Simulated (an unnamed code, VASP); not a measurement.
## Two plane-wave programs on C

The input POSCAR:

```
C
1.0
    3.5423513235      0.1029311262      0.0510656325
   -0.1029311262     -3.4680900276      0.0719640133
   -0.0510656325      0.0719640133     -3.4972661977
C
8
Direct
    0.4992527839     -0.0171287071      0.0124644071
   -0.0285451066      0.5011893459     -0.0216373844
    0.0093951105      0.0107847989      0.5022946259
    0.4860118859      0.4946703486      0.5284685295
    0.7539418944      0.7677312335      0.7362011851
    0.2607998615      0.2518395522      0.7503563451
    0.2664819280      0.7468765726      0.2347903142
    0.7526616424      0.2440368554      0.2570619775
```

The input INCAR.step1:

```
SYSTEM = C
ALGO = Normal
EDIFF = 1E-5
ENCUT = 660
GGA = PE
GGA_COMPAT = .False.
ISMEAR = 0
LASPH = .True.
LCHARG = .False.
LREAL = .False.
LWAVE = .True.
NBANDS = 26
NELM = 120
PREC = Accurate
SIGMA = 0.05
```

INCAR.step2

```
SYSTEM = C
ALGO = Normal
EDIFF = 1E-6
ENCUT = 660
GGA_COMPAT = .False.
ISIF = 2
ISMEAR = 0
ISTART = 1
LASPH = .True.
LCHARG = .False.
LMIXTAU = .True.
LREAL = .False.
LWAVE = .False.
METAGGA = R2SCAN
NBANDS = 26
NELM = 120
PREC = Accurate
SIGMA = 0.05
```

The input KPOINTS:

```
k-points
0
Gamma
  6 6 6
  0 0 0
```

Input for the unnamed code:

```yaml
crystal:
  lattice:
    - [3.5423513235, 0.1029311262, 0.0510656325]
    - [-0.1029311262, -3.4680900276, 0.0719640133]
    - [-0.0510656325, 0.0719640133, -3.4972661977]
  atoms:
    - { symbol: C, position: [0.4992527839, -0.0171287071, 0.0124644071] }
    - { symbol: C, position: [-0.0285451066, 0.5011893459, -0.0216373844] }
    - { symbol: C, position: [0.0093951105, 0.0107847989, 0.5022946259] }
    - { symbol: C, position: [0.4860118859, 0.4946703486, 0.5284685295] }
    - { symbol: C, position: [0.7539418944, 0.7677312335, 0.7362011851] }
    - { symbol: C, position: [0.2607998615, 0.2518395522, 0.7503563451] }
    - { symbol: C, position: [0.266481928, 0.7468765726, 0.2347903142] }
    - { symbol: C, position: [0.7526616424, 0.2440368554, 0.2570619775] }
basis:
  ecutwfc: 500
kpoints:
  mp_grid: { grid: [6, 6, 6] }
hamiltonian:
  xc: r2scan
scf:
  occupations: { method: gaussian, width: 0.05 }
output:
  forces: true
  stress: true
  eigenvalues: true
  write_density: true
  write_potential: true
  elf: true
  volumetric_format: npy
```

Change from the starting cell: all atoms moved at random (sigma 0.06 Å a component), cell strained at random (sigma 0.03).

Alike in both runs: task single point; functional r2SCAN; k mesh 6 × 6 × 6; occupations gaussian, width 0.05 eV; no spin polarisation.

|  | VASP | unnamed code |
| --- | --- | --- |
| version | VASP 6.6.1 | unnamed code |
| potentials or method | VASP PAW PBE potentials, release 64 (C) | scalar-relativistic, plane waves, PAW |
| plane-wave cutoff (eV) | 660 | 500 |
| valence electrons in the cell | 32 | 32 |

VASP gave:

| Quantity | Value |
| --- | --- |
| gap on the k mesh at the Fermi level (eV) | 2.31 |
| least direct gap on the mesh (eV) | 2.31 |
| pressure (GPa) | 33.1 |
| traceless stress, the component that is largest in VASP (GPa) | -42.24 |
| rms of the force components (eV/Å) | 2.783 |

Question: What did the unnamed code give for the same quantities?

Answer: gap on the k mesh at the Fermi level (eV): 2.33; least direct gap on the mesh (eV): 2.33; pressure (GPa): 32.8; traceless stress, the component that is largest in VASP (GPa): -41.82; rms of the force components (eV/Å): 2.770.

VASP's potentials were made for PBE, not for r2SCAN. Atom by atom the forces differ by 0.022 eV/Å (rms over components). Both programs put the cell under a high pressure, so it lies far from rest at this level. With one functional, cell and mesh, what is left measures potentials, basis and numerics.

Cost of the runs:

|  | unnamed code | VASP |
| --- | --- | --- |
| wall time | 5.7 s | not given |
| run on | 2 threads | 1 core |
| processor | AMD EPYC 9R45 (Zen 5) | virtual AMD Turin |
| launch command | `dft run input.yaml --threads 2 --pin off --max-ram 5120MiB --backend cpu --events-out ev --progress --plain --runs-dir out` | `mpirun -np 1 vasp_std > vasp.out` |

Each run was timed once on a host shared with other jobs, which can slow it. A time includes anything else that the run computed. The unnamed code was a development build.
